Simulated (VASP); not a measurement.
ZrNbGe2: single point with PBE

The system is ZrNbGe2.

```
Zr Nb Ge
1.0
     1.84946    1.06778    6.71537
    -1.84946    1.06778    6.71537
     0.00000   -2.13557    6.71537
Zr Nb Ge
1 1 2
Direct
  0.00000 0.00000 0.00000
  0.50000 0.50000 0.50000
  0.26396 0.26396 0.26396
  0.73604 0.73604 0.73604
```

The cell was generated, and may not be a known phase.

* Program: VASP 6.6.1
* Task: single point
* Functional: PBE
* Potentials or basis: VASP PAW PBE potentials, release 64 (Zr_sv, Nb_sv, Ge_d)
* Cutoff: 520 eV
* k mesh: 6 × 6 × 6
* Occupations: gaussian, width 0.1 eV
* Spin: no spin polarisation

| Item | Value |
| --- | --- |
| Pressure | 1.1 GPa |
| Largest force | 4.343 eV/Å |
| Band gap on the k mesh | zero (an odd number of electrons rules out a gap without spin polarisation) |

Forces in eV/Å, atoms in the order of the input:
```
Zr   0.000  0.000  0.000
Nb   0.000  0.000  0.000
Ge   0.000  0.000 -4.343
Ge   0.000  0.000  4.343
```

Stress tensor (GPa, compression positive):
```
 5.07  0.00  0.00
 0.00  5.07  0.00
 0.00  0.00 -6.84
```

Levels at points of the mesh, in eV from the Fermi level:
```tsv
k point	band 25	band 26	band 27	band 28	band 29	band 30
(0.00, 0.00, 0.00)	-0.31	-0.31	0.30	0.30	1.44	1.47
(0.50, 0.00, 0.00)	-1.68	-1.25	-0.51	0.91	1.52	2.18
(0.50, 0.50, 0.00)	-2.02	-0.24	0.54	0.94	1.02	1.51
(0.50, 0.50, 0.50)	-0.91	-0.91	0.31	0.31	0.66	1.02
```

It took 3.2 min on 1 thread of Intel(R) Xeon(R) 6975P-C (Granite Rapids), on a shared host, peak memory 0.42 GiB.

Caveat: the stress differs along the axes, from -7 to 5 GPa; an odd number of electrons without spin polarisation forces a metal; a magnetic or distorted state may lie lower.
